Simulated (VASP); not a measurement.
# H3ClO (R3m) in VASP: further runs

H3ClO is run at these levels: PBEsol; tasks: single point.

Everything below comes from runs of VASP 6.6.1. Logs are shortened: lines on timing, memory, paths and dates and some standing lists are left out, and cuts for length are marked.

### 1 The cell of the first run

Symmetry: R3m, No. 160, trigonal system. The conventional cell has a = 4.543 Å, b = 4.543 Å, c = 10.711 Å, α = 90.00°, β = 90.00°, γ = 120.00°. Within 1.3 Å of H (site symmetry m) lie 1 O at 0.99 Å. Cl (site symmetry 3m) has 3 H at 1.84 Å within 2.4 Å. O (site symmetry 3m) has 3 H at 0.99 Å within 1.3 Å.

### 2 Single point, PBEsol (strain -0.050 along x and y, +0.025 along z)

Input file INCAR:

```
SYSTEM = H3ClO
ALGO = Normal ; EDIFF = 1E-6
ENCUT = 600 ; GGA = PS
GGA_COMPAT = .FALSE. ; ISIF = 2
ISMEAR = 0 ; LASPH = .TRUE.
LCHARG = .TRUE. ; LELF = .TRUE.
LREAL = .FALSE. ; LVHAR = .TRUE.
LWAVE = .FALSE. ; NBANDS = 16
NELM = 120 ; PREC = Accurate
SIGMA = 0.05
```

Input file KPOINTS:

```
k-points
0
G
  6 6 6
  0 0 0
```

Input file POSCAR:

```
H3ClO
1.0
    2.2713881766      1.3113865752      3.5702740928
   -2.2713881766      1.3113865752      3.5702740928
    0.0000000000     -2.6227731504      3.5702740928
H Cl O
3 1 1
Direct
    0.6483669600      0.2967664100      0.2967664100
    0.2967664100      0.6483669600      0.2967664100
    0.2967664100      0.2967664100      0.6483669600
    0.0153150400      0.0153150400      0.0153150400
    0.4467861800      0.4467861800      0.4467861800
```

Potentials or basis: VASP PAW PBE potentials, release 64 (H, Cl, O).

Command:

```bash
cat potpaw_PBE.64/H/POTCAR potpaw_PBE.64/Cl/POTCAR potpaw_PBE.64/O/POTCAR > POTCAR
mpirun -np 1 vasp_std > vasp.out
```

OUTCAR:

```text
SYSTEM = H3ClO
   EDIFF = 1E-6
   ENCUT = 600
   GGA = PS
   ISIF = 2
   ISMEAR = 0
   LASPH = .TRUE.
   LREAL = .FALSE.
   NELM = 120
   PREC = Accurate

 ion  position               nearest neighbor table
   1  0.648  0.297  0.297-   5 0.99
   2  0.297  0.648  0.297-   5 0.99
   3  0.297  0.297  0.648-   5 0.99
   4  0.015  0.015  0.015-
   5  0.447  0.447  0.447-   1 0.99   2 0.99   3 0.99

  LATTYP: Found a trigonal (rhomboedric) cell.
 ALAT       =     4.4301011384
 COS(alpha) =     0.4742425506

  Lattice vectors:

 A1 = (   2.2713881766,   1.3113865752,   3.5702740928)
 A2 = (  -2.2713881766,   1.3113865752,   3.5702740928)
 A3 = (   0.0000000000,  -2.6227731504,   3.5702740928)

Analysis of symmetry for initial positions (statically):
=====================================================================
 Subroutine PRICEL returns:
 Original cell was already a primitive cell.

 Routine SETGRP: Setting up the symmetry group for a
 trigonal (rhombohedral) supercell.

 Subroutine GETGRP returns: Found  6 space group operations
 (whereof  6 operations were pure point group operations)
 out of a pool of 12 trial point group operations.

The static configuration has the point symmetry C_3v.

Analysis of symmetry for dynamics (positions and initial velocities):
=====================================================================
 Subroutine PRICEL returns:
 Original cell was already a primitive cell.

 Routine SETGRP: Setting up the symmetry group for a
 trigonal (rhombohedral) supercell.

 Subroutine GETGRP returns: Found  6 space group operations
 (whereof  6 operations were pure point group operations)
 out of a pool of 12 trial point group operations.

The dynamic configuration has the point symmetry C_3v.

 Subroutine INISYM returns: Found  6 space group operations
 (whereof  6 operations are pure point group operations),
 and found     1 'primitive' translations

----------------------------------------------------------------------------------------

                                     Primitive cell

  volume of cell :      63.8080

  direct lattice vectors                    reciprocal lattice vectors
     2.271388177  1.311386575  3.570274093     0.220129701  0.127091942  0.093363513
    -2.271388177  1.311386575  3.570274093    -0.220129701  0.127091942  0.093363513
     0.000000000 -2.622773150  3.570274093     0.000000000 -0.254183884  0.093363513

  length of vectors
     4.430101138  4.430101138  4.430101138     0.270788095  0.270788095  0.270788095

  position of ions in fractional coordinates (direct lattice)
     0.648366960  0.296766410  0.296766410
     0.296766410  0.648366960  0.296766410
     0.296766410  0.296766410  0.648366960
     0.015315040  0.015315040  0.015315040
     0.446786180  0.446786180  0.446786180

  ion indices of the primitive-cell ions
   primitive index   ion index
                 1           1
                 2           2
                 3           3
                 4           4
                 5           5

----------------------------------------------------------------------------------------

 KPOINTS: k-points

Automatic generation of k-mesh.
 Grid dimensions read from file:
 generate k-points for:    6    6    6

 Generating k-lattice:

  Cartesian coordinates                     Fractional coordinates (reciprocal lattice)
     0.036688283  0.021181990  0.015560586     0.166666667  0.000000000  0.000000000
    -0.036688283  0.021181990  0.015560586     0.000000000  0.166666667  0.000000000
     0.000000000 -0.042363981  0.015560586     0.000000000  0.000000000  0.166666667

  Length of vectors
     0.045131349  0.045131349  0.045131349

  Shift w.r.t. Gamma in fractional coordinates (k-lattice)
     0.000000000  0.000000000  0.000000000

 Subroutine IBZKPT returns following result:
 ===========================================

 Found     32 irreducible k-points:

 Following reciprocal coordinates:
            Coordinates               Weight
  0.000000  0.000000  0.000000      1.000000
  0.166667 -0.000000  0.000000      6.000000
  0.333333 -0.000000  0.000000      6.000000
  0.500000  0.000000  0.000000      3.000000
  0.166667  0.166667  0.000000      6.000000
  0.333333  0.166667  0.000000     12.000000
[... 16 lines left out ...]
  0.500000  0.500000  0.166667      6.000000
 -0.333333  0.500000  0.166667     12.000000
 [... further k-points ...]
   k-points           NKPTS =     32   k-points in BZ     NKDIM =     32   number of bands    NBANDS=     16
   number of dos      NEDOS =    301   number of ions     NIONS =      5
   total plane-waves  NPLWV =  46656
   dimension x,y,z NGX =    36 NGY =   36 NGZ =   36
   dimension x,y,z NGXF=    72 NGYF=   72 NGZF=   72
   ions per type =               3   1   1
   NGX,Y,Z   is equivalent  to a cutoff of  13.51, 13.51, 13.51 a.u.
   NGXF,Y,Z  is equivalent  to a cutoff of  27.02, 27.02, 27.02 a.u.
 SYSTEM =  H3ClO
   PREC   = accura    normal or accurate (medium, high low for compatibility)
   ISTART =      0    job   : 0-new  1-cont  2-samecut
   ICHARG =      2    charge: 1-file 2-atom 10-const
   ISPIN  =      1    spin polarized calculation?
   LNONCOLLINEAR =      F non collinear calculations
   LSORBIT =      F    spin-orbit coupling
   LASPH  =      T    aspherical Exc in radial PAW
   ENCUT  =  600.0 eV  44.10 Ry    6.64 a.u.   8.85  8.85  8.85*2*pi/ulx,y,z
   NELM   =    120;   NELMIN=  2; NELMDL= -5     # of ELM steps
   EDIFF  = 0.1E-05   stopping-criterion for ELM
   LREAL  =      F    real-space projection
   EDIFFG = 0.1E-04   stopping-criterion for IOM
   NSW    =      0    number of steps for IOM
   IBRION =     -1    ionic relax: 0-MD 1-quasi-New 2-CG
   NFREE  =      0    steps in history (QN), initial steepest desc. (CG)
   ISIF   =      2    stress and relaxation
   ISYM   =      2    0-nonsym 1-usesym 2-fastsym
   POTIM  = 0.5000    time-step for ionic-motion
   TEBEG  =    0.0;   TEEND  =   0.0 temperature during run
   PSTRESS=    0.0 pullay stress
   NELECT =      16.0000    total number of electrons
   NUPDOWN=      -1.0000    fix difference up-down
   EMIN   =  10.00;   EMAX   =-10.00  energy-range for DOS
   EFERMI =   0.00;   METHOD = LEGACY
   ISMEAR =     0;   SIGMA  =   0.05  broadening in eV -4-tet -1-fermi 0-gaus
   EFERMI_NEDOS =   21; number of points for ismear=-14 and -15
   IALGO  =     38    algorithm
   IMIX   =      4    mixing-type and parameters
     AMIX     =   0.40;   BMIX     =  1.00
     AMIX_MAG =   1.60;   BMIX_MAG =  1.00
  volume/ion in A,a.u.               =      12.76        86.12
  Fermi-wavevector in a.u.,A,eV,Ry     =   1.032341  1.950842 14.500110  1.065728
  Thomas-Fermi vector in A             =   2.166534
   LORBIT       =      0    0 simple, 1 ext, 2 COOP (PROOUT), +10 PAW based schemes
   GGA     = PS    functional components
   LHFCALC =     F    Hartree Fock is set to
   AEXX    =    0.0000 exact exchange contribution
   IVDW    =     0    specifies the selected vdW correction
   LEPSILON=     F    determine dielectric tensor
   LRPA    =     F    only Hartree local field effects (RPA)
 non-spin polarized calculation
 Gauss-broadening in eV      SIGMA  =   0.05
  energy-cutoff  :      600.00
  volume of cell :       63.81
 maximum number of plane-waves:      2147
   NGX = 17   NGY = 17   NGZ = 17

 number of electron      15.9999998 magnetization

 Free energy of the ion-electron system (eV)
  ---------------------------------------------------
  ext. energy  EPLUGINS =         0.00000000
  ---------------------------------------------------
  free energy    TOTEN  =       -21.60259325 eV

  energy without entropy =      -21.60259325  energy(sigma->0) =      -21.60259325

 E-fermi :  -2.2855     XC(G=0):  -7.3289

 val. band max:       -2.5587418990   @ k =   0.5000   0.0000   0.0000
 cond. band min:       3.3346376502   @ k =   0.0000   0.0000   0.0000
 fundamental gap:      5.8933795492
 Fermi energy:        -2.2855081206

 k-point     1 :       0.0000    0.0000    0.0000
  band No.  band energies     occupation
      1     -23.3946      2.00000
      2     -14.8364      2.00000
      3     -10.4088      2.00000
      4     -10.4088      2.00000
      5      -5.4326      2.00000
      6      -2.8939      2.00000
[... 8 lines left out ...]
     15      10.9373      0.00000
     16      12.8950      0.00000

 k-point     2 :       0.1667   -0.0000    0.0000
  band No.  band energies     occupation
      1     -23.3822      2.00000
      2     -14.9251      2.00000
      3     -10.4200      2.00000
      4     -10.2634      2.00000
      5      -5.4812      2.00000
      6      -3.1213      2.00000
[... 8 lines left out ...]
     15      11.6680      0.00000
     16      12.7115      0.00000

 k-point     3 :       0.3333   -0.0000    0.0000
  band No.  band energies     occupation
      1     -23.3572      2.00000
      2     -15.0915      2.00000
      3     -10.4418      2.00000
      4      -9.9733      2.00000
      5      -5.5988      2.00000
      6      -3.5119      2.00000
[... 8 lines left out ...]
     15      11.5787      0.00000
     16      12.3741      0.00000

 k-point     4 :       0.5000    0.0000    0.0000
  band No.  band energies     occupation
      1     -23.3446      2.00000
      2     -15.1700      2.00000
      3     -10.4526      2.00000
      4      -9.8268      2.00000
      5      -5.6701      2.00000
      6      -3.6771      2.00000
[... 8 lines left out ...]
     15      11.7290      0.00000
     16      12.3191      0.00000
[... 324 lines left out ...]
 k-point    22 :      -0.1667    0.3333    0.1667
  band No.  band energies     occupation
      1     -23.3438      2.00000
      2     -15.1423      2.00000
      3     -10.5148      2.00000
      4      -9.8493      2.00000
      5      -5.7870      2.00000
      6      -3.3269      2.00000
[... 8 lines left out ...]
     15      10.9038      0.00000
     16      13.0362      0.00000

 k-point    23 :       0.5000    0.5000    0.1667
  band No.  band energies     occupation
      1     -23.3485      2.00000
      2     -15.0308      2.00000
      3     -10.4927      2.00000
      4     -10.0732      2.00000
      5      -5.8363      2.00000
      6      -3.2523      2.00000
[... 8 lines left out ...]
     15      11.5104      0.00000
     16      12.4294      0.00000

 k-point    24 :      -0.3333    0.5000    0.1667
  band No.  band energies     occupation
      1     -23.3394      2.00000
      2     -15.1133      2.00000
      3     -10.5306      2.00000
      4      -9.9102      2.00000
      5      -5.8939      2.00000
      6      -3.1895      2.00000
[... 8 lines left out ...]
     15      11.5264      0.00000
     16      12.3799      0.00000

 [... further k-points ...]

------------------------ aborting loop because EDIFF is reached ----------------------------------------

  FORCE on cell =-STRESS in cart. coord.  units (eV):
  Direction    XX          YY          ZZ          XY          YZ          ZX
  --------------------------------------------------------------------------------------
  -------------------------------------------------------------------------------------
  Total        3.6698880      3.6698880      0.8315997      0.0000000     -0.0000000      0.0000000
  in kB       92.1485472     92.1485472     20.8809390      0.0000000     -0.0000000      0.0000000
  external PRESSURE =      68.3926778 kB  Pullay stress =       0.0000000 kB

 VOLUME and BASIS-vectors are now :
 -----------------------------------------------------------------------------
  energy-cutoff  :      600.00
  volume of cell :       63.81
      direct lattice vectors                 reciprocal lattice vectors
     2.271388177  1.311386575  3.570274093     0.220129701  0.127091942  0.093363513
    -2.271388177  1.311386575  3.570274093    -0.220129701  0.127091942  0.093363513
     0.000000000 -2.622773150  3.570274093     0.000000000 -0.254183884  0.093363513

 POSITION                                       TOTAL-FORCE (eV/Angst)
 -----------------------------------------------------------------------------------
      0.79862      0.46108      4.43392         1.421968      0.820974     -0.440423
     -0.79862      0.46108      4.43392        -1.421968      0.820974     -0.440423
      0.00000     -0.92217      4.43392         0.000000     -1.641947     -0.440423
      0.00000      0.00000      0.16404         0.000000      0.000000     -0.440350
      0.00000      0.00000      4.78545         0.000000      0.000000      1.761620
 -----------------------------------------------------------------------------------
    total drift:                               -0.000000     -0.000000     -0.000272

  FREE ENERGIE OF THE ION-ELECTRON SYSTEM (eV)
  ---------------------------------------------------
  free  energy   TOTEN  =       -21.6025932521 eV

  energy  without entropy=      -21.6025932521  energy(sigma->0) =      -21.60259325
```

Wall time 30 s (1 thread of Intel Xeon 8481C, shared host); peak memory 0.21 GiB.

Results:

| Item | Value |
| --- | --- |
| Free energy | -21.6026 eV |
| Pressure | 6.8 GPa |
| Largest force | 1.762 eV/Å |
| Band gap on the k mesh | 5.89 eV (least direct gap 5.95 eV) |

Forces in eV/Å, atoms in the order of the input:
```
H    1.422  0.821 -0.440
H   -1.422  0.821 -0.440
H    0.000 -1.642 -0.440
Cl   0.000  0.000 -0.440
O    0.000  0.000  1.762
```

Caveat: the cell differs from its parent crystal (strain -0.050 along x and y, +0.025 along z); the stress differs along the axes, from 2 to 9 GPa; the PAW data sets were made with another functional, which shifts forces and pressure a little. A k mesh can miss the band edges.

### 3 Single point, PBEsol (strain -0.025 along x and y, -0.050 along z)

Input file INCAR:

```
PREC = Accurate
ENCUT = 600
EDIFF = 1E-6
ISMEAR = 0
SIGMA = 0.05
LREAL = F
LASPH = T
NELM = 120
ALGO = Normal
ISIF = 2
LWAVE = F
LCHARG = T
GGA = PS
LELF = T
LVHAR = T
NBANDS = 16
GGA_COMPAT = F
```

Input file KPOINTS:

```
Automatic mesh
0
Gamma
  6 6 6
```

POSCAR: that of step 2 with these lines changed.

```diff
@@ -2,5 +2,5 @@
 1.0
-    2.2713881766      1.3113865752      3.5702740928
-   -2.2713881766      1.3113865752      3.5702740928
-    0.0000000000     -2.6227731504      3.5702740928
+    2.3311615497      1.3458967482      3.3090345250
+   -2.3311615497      1.3458967482      3.3090345250
+    0.0000000000     -2.6917934964      3.3090345251
 H Cl O
```

Potentials or basis: VASP PAW PBE potentials, release 64 (H, Cl, O).

Command:

```bash
cat potpaw_PBE.64/H/POTCAR potpaw_PBE.64/Cl/POTCAR potpaw_PBE.64/O/POTCAR > POTCAR
mpirun -np 1 vasp_std > vasp.out
```

It took 64 s on 1 thread of Intel Xeon 8481C, shared host; peak memory 0.21 GiB.

It converged, with:

- Free energy: -21.7090 eV
- Pressure: 4.3 GPa
- Largest force: 1.122 eV/Å
- Band gap on the k mesh: 5.71 eV

Forces on the atoms (eV/Å):
```
H    0.911  0.526 -0.298
H   -0.911  0.526 -0.298
H    0.000 -1.052 -0.298
Cl   0.000  0.000 -0.227
O    0.000  0.000  1.122
```

Stress tensor (GPa, compression positive):
```
5.87 0.00 0.00
0.00 5.87 0.00
0.00 0.00 1.14
```

Levels at points of the mesh, in eV from the valence-band top:
| k point | band 4 | band 5 | band 6 | band 7 | band 8 | band 9 | band 10 | band 11 | band 12 | band 13 |
| --- | --- | --- | --- | --- | --- | --- | --- | --- | --- | --- |
| (0.00, 0.00, 0.00) | -7.85 | -2.76 | -0.40 | -0.40 | 0.00 | 5.71 | 10.07 | 10.07 | 11.03 | 11.03 |
| (0.50, 0.00, 0.00) | -7.28 | -2.99 | -1.29 | -0.40 | -0.04 | 8.09 | 9.70 | 10.38 | 10.73 | 11.55 |
| (0.50, 0.50, 0.00) | -7.43 | -3.29 | -0.58 | -0.42 | -0.32 | 7.90 | 8.74 | 10.30 | 10.83 | 11.43 |
| (0.50, 0.50, 0.50) | -7.87 | -3.05 | -0.89 | -0.73 | -0.73 | 7.97 | 10.66 | 10.70 | 10.70 | 13.28 |

Caveat: the cell differs from its parent crystal (strain -0.025 along x and y, -0.050 along z); the cell stands under pressure; the PAW data sets were made with another functional, which shifts forces and pressure a little.
